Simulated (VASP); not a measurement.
# AlZn17O18 (a cell with a defect) in VASP: a series of runs

Runs on AlZn17O18 (a cell with a defect). Level: PBE. Tasks: single point, relaxation of the atoms.

Program: VASP 6.6.1. These are calculated values, not measurements. Logs are shortened: lines on timing, memory, paths and dates and some standing lists are left out, and cuts for length are marked.

### 1 The cell of the first run

The cell holds a defect, 36 atoms: a = 7.764 Å, b = 7.764 Å, c = 7.764 Å, α = 78.63°, β = 78.63°, γ = 78.63°.

### 2 Single point, PBE

The input, INCAR:

```
SYSTEM = AlZn17O18
ALGO     = Normal         ! electronic algorithm
EDIFF    = 1E-6           ! SCF threshold, eV
ENCUT    = 520            ! plane-wave cutoff, eV
GGA      = PE             ! functional
ISIF     = 2              ! what is computed and relaxed
ISMEAR   = 0              ! smearing method
LASPH    = .TRUE.         ! aspherical terms in the spheres
LCHARG   = .FALSE.        ! write CHGCAR
LREAL    = Auto         
LUSENCCL = .FALSE.      
LWAVE    = .FALSE.        ! write WAVECAR
NBANDS   = 182            ! bands
NELECT   = 314.0        
NELM     = 60             ! most SCF steps
PREC     = Accurate       ! precision mode
SIGMA    = 0.02           ! smearing width, eV
```

The input, KPOINTS:

```
Automatic mesh
0
Gamma
  2 2 2
  0.5 0.5 0.5
```

The input, POSCAR:

```
AlZn17O18
1.0
   -0.0000000001     -5.6800656690     -5.2931776513
   -4.9190811645      2.8400328345     -5.2931776513
    4.9190811645      2.8400328344     -5.2931776513
Al Zn O
1 17 18
Direct
    0.3885519395      0.0552186061      0.0552186061
    0.0534679283      0.3883044594      0.0561958580
    0.3895291913      0.7201345950      0.3883044594
    0.3895291913      0.3883044594      0.7201345950
    0.0534679283      0.0561958580      0.3883044594
    0.7216377928      0.7201345950      0.0561958580
    0.7225400090      0.3892066757      0.3892066757
    0.0540886976      0.7207553643      0.7207553643
    0.7216377928      0.0561958580      0.7201345950
    0.4452692075      0.4432163779      0.1119358742
    0.1113642742      0.7780309409      0.1126186023
    0.4452692075      0.1119358742      0.4432163779
    0.4459519357      0.7780309409      0.7780309409
    0.1105078416      0.4442775242      0.4442775242
    0.7765497113      0.1119358742      0.1119358742
    0.7776108575      0.7771745082      0.4442775242
    0.1113642742      0.1126186023      0.7780309409
    0.7776108575      0.4442775242      0.7771745082
    0.2739727699      0.9406394366      0.9406394366
    0.9285194700      0.2608747057      0.9296781551
    0.2630114885      0.5951861366      0.2608747057
    0.2630114885      0.2608747057      0.5951861366
    0.9285194700      0.9296781551      0.2608747057
    0.5942080391      0.5951861366      0.9296781551
    0.5956117279      0.2622783945      0.2622783945
    0.9288057725      0.5954724392      0.5954724392
    0.5942080391      0.9296781551      0.5951861366
    0.3237232738      0.2941554223      0.9903899405
    0.9860516988      0.6527183655      0.9848458428
    0.3237232738      0.9903899405      0.2941554223
    0.3181791761      0.6527183655      0.6527183655
    0.9854380489      0.3175002520      0.3175002520
    0.6274887557      0.9903899405      0.9903899405
    0.6508335853      0.6521047155      0.3175002520
    0.9860516988      0.9848458428      0.6527183655
    0.6508335853      0.3175002520      0.6521047155
```

Potentials or basis: VASP PAW PBE potentials, release 64 (Al, Zn, O).

Run with:

```console
cat potpaw_PBE.64/Al/POTCAR potpaw_PBE.64/Zn/POTCAR potpaw_PBE.64/O/POTCAR > POTCAR
mpirun -np 1 vasp_std > vasp.out
```

OUTCAR:

```text
SYSTEM = AlZn17O18
   EDIFF = 1E-6
   ENCUT = 520
   GGA = PE
   ISIF = 2
   ISMEAR = 0
   LASPH = .TRUE.
   LREAL = Auto
   NELECT = 314.0
   NELM = 60
   PREC = Accurate

 ion  position               nearest neighbor table
   1  0.389  0.055  0.055-  19 1.82  33 1.82  30 1.82  28 1.82
   2  0.053  0.388  0.056-  32 1.99  20 2.01  29 2.01  28 2.08
   3  0.390  0.720  0.388-  34 1.99  21 2.01  31 2.01  30 2.08
   4  0.390  0.388  0.720-  36 1.99  22 2.01  31 2.01  28 2.08
   5  0.053  0.056  0.388-  32 1.99  23 2.01  35 2.01  30 2.08
   6  0.722  0.720  0.056-  34 1.99  24 2.01  29 2.01  33 2.08
[... 28 lines left out ...]
  35  0.986  0.985  0.653-  17 2.00   8 2.00   9 2.01   5 2.01
  36  0.651  0.318  0.652-   4 1.99   9 1.99   7 2.00  18 2.00

  LATTYP: Found a trigonal (rhomboedric) cell.
 ALAT       =     7.7640759690
 COS(alpha) =     0.1971795618

  Lattice vectors:

 A1 = (  -0.0000000001,  -5.6800656690,  -5.2931776513)
 A2 = (  -4.9190811645,   2.8400328345,  -5.2931776513)
 A3 = (   4.9190811645,   2.8400328344,  -5.2931776513)

Analysis of symmetry for initial positions (statically):
=====================================================================
 Subroutine PRICEL returns:
 Original cell was already a primitive cell.

 Routine SETGRP: Setting up the symmetry group for a
 trigonal (rhombohedral) supercell.

 Subroutine GETGRP returns: Found  6 space group operations
 (whereof  2 operations were pure point group operations)
 out of a pool of 12 trial point group operations.

The static configuration has the point symmetry C_1h.
 The point group associated with its full space group is C_3v.

Analysis of symmetry for dynamics (positions and initial velocities):
=====================================================================
 Subroutine PRICEL returns:
 Original cell was already a primitive cell.

 Routine SETGRP: Setting up the symmetry group for a
 trigonal (rhombohedral) supercell.

 Subroutine GETGRP returns: Found  6 space group operations
 (whereof  2 operations were pure point group operations)
 out of a pool of 12 trial point group operations.

The dynamic configuration has the point symmetry C_1h.
 The point group associated with its full space group is C_3v.

 Subroutine INISYM returns: Found  6 space group operations
 (whereof  2 operations are pure point group operations),
 and found     1 'primitive' translations

----------------------------------------------------------------------------------------

                                     Primitive cell

  volume of cell :     443.6853

  direct lattice vectors                    reciprocal lattice vectors
    -0.000000000 -5.680065669 -5.293177651    -0.000000000 -0.117369535 -0.062974144
    -4.919081164  2.840032835 -5.293177651    -0.101644999  0.058684768 -0.062974144
     4.919081164  2.840032834 -5.293177651     0.101644999  0.058684768 -0.062974144

  length of vectors
     7.764075969  7.764075969  7.764075969     0.133196661  0.133196661  0.133196661

  position of ions in fractional coordinates (direct lattice)
     0.388551939  0.055218606  0.055218606
     0.053467928  0.388304459  0.056195858
     0.389529191  0.720134595  0.388304459
     0.389529191  0.388304459  0.720134595
     0.053467928  0.056195858  0.388304459
     0.721637793  0.720134595  0.056195858
[... 28 lines left out ...]
     0.986051699  0.984845843  0.652718366
     0.650833585  0.317500252  0.652104716

  ion indices of the primitive-cell ions
   primitive index   ion index
                 1           1
                 2           2
                 3           3
                 4           4
                 5           5
                 6           6
[... 28 lines left out ...]
                35          35
                36          36

----------------------------------------------------------------------------------------

 KPOINTS: Automatic mesh

Automatic generation of k-mesh.
 Grid dimensions read from file:
 generate k-points for:    2    2    2

 Generating k-lattice:

  Cartesian coordinates                     Fractional coordinates (reciprocal lattice)
    -0.000000000 -0.058684768 -0.031487072     0.500000000 -0.000000000 -0.000000000
    -0.050822499  0.029342384 -0.031487072    -0.000000000  0.500000000 -0.000000000
     0.050822499  0.029342384 -0.031487072     0.000000000 -0.000000000  0.500000000

  Length of vectors
     0.066598331  0.066598331  0.066598331

  Shift w.r.t. Gamma in fractional coordinates (k-lattice)
     0.500000000  0.500000000  0.500000000

 Subroutine IBZKPT returns following result:
 ===========================================

 Found      2 irreducible k-points:

 Following reciprocal coordinates:
            Coordinates               Weight
  0.250000  0.250000  0.250000      2.000000
 -0.250000  0.250000  0.250000      6.000000
   k-points           NKPTS =      2   k-points in BZ     NKDIM =      2   number of bands    NBANDS=    182
   number of dos      NEDOS =    301   number of ions     NIONS =     36
   total plane-waves  NPLWV = 216000
   dimension x,y,z NGX =    60 NGY =   60 NGZ =   60
   dimension x,y,z NGXF=   120 NGYF=  120 NGZF=  120
   ions per type =               1  17  18
   NGX,Y,Z   is equivalent  to a cutoff of  12.85, 12.85, 12.85 a.u.
   NGXF,Y,Z  is equivalent  to a cutoff of  25.69, 25.69, 25.69 a.u.
 SYSTEM =  AlZn17O18
   PREC   = accura    normal or accurate (medium, high low for compatibility)
   ISTART =      0    job   : 0-new  1-cont  2-samecut
   ICHARG =      2    charge: 1-file 2-atom 10-const
   ISPIN  =      1    spin polarized calculation?
   LNONCOLLINEAR =      F non collinear calculations
   LSORBIT =      F    spin-orbit coupling
   LASPH  =      T    aspherical Exc in radial PAW
   ENCUT  =  520.0 eV  38.22 Ry    6.18 a.u.  14.44 14.44 14.44*2*pi/ulx,y,z
   NELM   =     60;   NELMIN=  2; NELMDL= -5     # of ELM steps
   EDIFF  = 0.1E-05   stopping-criterion for ELM
   LREAL  =      T    real-space projection
   EDIFFG = 0.1E-04   stopping-criterion for IOM
   NSW    =      0    number of steps for IOM
   IBRION =     -1    ionic relax: 0-MD 1-quasi-New 2-CG
   NFREE  =      0    steps in history (QN), initial steepest desc. (CG)
   ISIF   =      2    stress and relaxation
   ISYM   =      2    0-nonsym 1-usesym 2-fastsym
   POTIM  = 0.5000    time-step for ionic-motion
   TEBEG  =    0.0;   TEEND  =   0.0 temperature during run
   PSTRESS=    0.0 pullay stress
   NELECT =     314.0000    total number of electrons
   NUPDOWN=      -1.0000    fix difference up-down
   EMIN   =  10.00;   EMAX   =-10.00  energy-range for DOS
   EFERMI =   0.00;   METHOD = LEGACY
   ISMEAR =     0;   SIGMA  =   0.02  broadening in eV -4-tet -1-fermi 0-gaus
   EFERMI_NEDOS =   21; number of points for ismear=-14 and -15
   IALGO  =     38    algorithm
   IMIX   =      4    mixing-type and parameters
     AMIX     =   0.40;   BMIX     =  1.00
     AMIX_MAG =   1.60;   BMIX_MAG =  1.00
  volume/ion in A,a.u.               =      12.32        83.17
  Fermi-wavevector in a.u.,A,eV,Ry     =   1.458903  2.756927 28.958604  2.128397
  Thomas-Fermi vector in A             =   2.575533
   LORBIT       =      0    0 simple, 1 ext, 2 COOP (PROOUT), +10 PAW based schemes
   GGA     = PE    functional components
   LHFCALC =     F    Hartree Fock is set to
   AEXX    =    0.0000 exact exchange contribution
   IVDW    =     0    specifies the selected vdW correction
   LEPSILON=     F    determine dielectric tensor
   LRPA    =     F    only Hartree local field effects (RPA)
 non-spin polarized calculation
 Gauss-broadening in eV      SIGMA  =   0.02
  energy-cutoff  :      520.00
  volume of cell :      443.69
 maximum number of plane-waves:     11981
 NGX is ok and might be reduce to    60

 number of electron     313.9999810 magnetization

 Free energy of the ion-electron system (eV)
  ---------------------------------------------------
  ext. energy  EPLUGINS =         0.00000000
  ---------------------------------------------------
  free energy    TOTEN  =      -169.31344460 eV

  energy without entropy =     -169.31344460  energy(sigma->0) =     -169.31344460

 E-fermi :   1.0030     XC(G=0): -10.6473

 val. band max:        0.8964948386   @ k =   0.2500   0.2500   0.2500
 cond. band min:       2.9046286833   @ k =   0.2500   0.2500   0.2500
 fundamental gap:      2.0081338447
 Fermi energy:         1.0030209090

 k-point     1 :       0.2500    0.2500    0.2500
  band No.  band energies     occupation
      1     -16.9249      2.00000
      2     -16.4895      2.00000
      3     -16.4071      2.00000
      4     -16.4071      2.00000
      5     -16.3160      2.00000
      6     -16.1757      2.00000
[... 161 lines left out ...]
    168       6.7227      0.00000
    169       8.0801      0.00000

 k-point     2 :      -0.2500    0.2500    0.2500
  band No.  band energies     occupation
      1     -16.9112      2.00000
      2     -16.4973      2.00000
      3     -16.4308      2.00000
      4     -16.4148      2.00000
      5     -16.3031      2.00000
      6     -16.2194      2.00000
[... 161 lines left out ...]
    168       7.0891      0.00000
    169       7.3577      0.00000
 [bands above 169 left out]

------------------------ aborting loop because EDIFF is reached ----------------------------------------

  FORCE on cell =-STRESS in cart. coord.  units (eV):
  Direction    XX          YY          ZZ          XY          YZ          ZX
  --------------------------------------------------------------------------------------
  -------------------------------------------------------------------------------------
  Total       -8.7935989     -8.7935989     -8.7923510     -0.0000000     -0.0000000     -0.0000000
  in kB      -31.7542723    -31.7542723    -31.7497662     -0.0000000     -0.0000000     -0.0000000
  external PRESSURE =     -31.7527703 kB  Pullay stress =       0.0000000 kB

 VOLUME and BASIS-vectors are now :
 -----------------------------------------------------------------------------
  energy-cutoff  :      520.00
  volume of cell :      443.69
      direct lattice vectors                 reciprocal lattice vectors
    -0.000000000 -5.680065669 -5.293177651    -0.000000000 -0.117369535 -0.062974144
    -4.919081164  2.840032835 -5.293177651    -0.101644999  0.058684768 -0.062974144
     4.919081164  2.840032834 -5.293177651     0.101644999  0.058684768 -0.062974144

 POSITION                                       TOTAL-FORCE (eV/Angst)
 -----------------------------------------------------------------------------------
     -0.00000     -1.89336     -2.64124        -0.000000     -0.000000     -0.010265
     -1.63367      0.95869     -2.63583        -0.007919     -0.012837     -0.009648
     -1.63230      0.93545     -7.92901        -0.007157      0.013276     -0.009648
      1.63230      0.93545     -7.92901         0.007157      0.013276     -0.009648
      1.63367      0.95869     -2.63583         0.007919     -0.012837     -0.009648
     -3.26597     -1.89415     -7.92901        -0.015076     -0.000440     -0.009648
[... 28 lines left out ...]
     -1.63376     -0.95010    -13.88727        -0.000031      0.000018      0.002368
      1.64595     -0.94307     -8.57727        -0.001983     -0.001145     -0.000532
 -----------------------------------------------------------------------------------
    total drift:                               -0.000005     -0.000009      0.053948

  FREE ENERGIE OF THE ION-ELECTRON SYSTEM (eV)
  ---------------------------------------------------
  free  energy   TOTEN  =      -169.3134446033 eV

  energy  without entropy=     -169.3134446033  energy(sigma->0) =     -169.31344460
```

Run time: 87 s. Hardware: 1 × NVIDIA H100 80GB with 1 thread of AMD EPYC 7R13 (Zen 3), shared host; peak memory 1.5 GiB.

What came out:

| Quantity | Value |
| --- | --- |
| Free energy | -169.3134 eV |
| Largest force | 0.039 eV/Å |

Forces on the atoms (eV/Å):
```
Al   0.000  0.000 -0.010
Zn  -0.008 -0.013 -0.010
Zn  -0.007  0.013 -0.010
Zn   0.007  0.013 -0.010
Zn   0.008 -0.013 -0.010
Zn  -0.015  0.000 -0.010
Zn   0.000  0.000 -0.001
Zn   0.000  0.000 -0.006
Zn   0.015  0.000 -0.010
Zn  -0.003  0.002  0.016
Zn  -0.013 -0.008 -0.004
Zn   0.003  0.002  0.016
Zn   0.000  0.015 -0.004
Zn   0.000 -0.001 -0.002
Zn   0.000 -0.003  0.016
Zn   0.000  0.000 -0.002
Zn   0.013 -0.008 -0.004
Zn   0.000  0.000 -0.002
O    0.000  0.000 -0.034
O   -0.001  0.001  0.005
O    0.002  0.000  0.005
O   -0.002  0.000  0.005
O    0.001  0.001  0.005
O    0.001 -0.002  0.005
O    0.000  0.000 -0.004
O    0.000  0.000  0.011
O   -0.001 -0.002  0.005
O    0.032 -0.019  0.013
O    0.000  0.000  0.002
O   -0.032 -0.019  0.013
O    0.000  0.000  0.002
O    0.000  0.002 -0.001
O    0.000  0.037  0.013
O    0.002 -0.001 -0.001
O    0.000  0.000  0.002
O   -0.002 -0.001 -0.001
```

Caveat: the cell carries a net charge on a neutralising background, which shifts energy and pressure; the cell is charged against a uniform background, so pressure and absolute levels hang on convention.

(Part 1 of 2 ends here.)
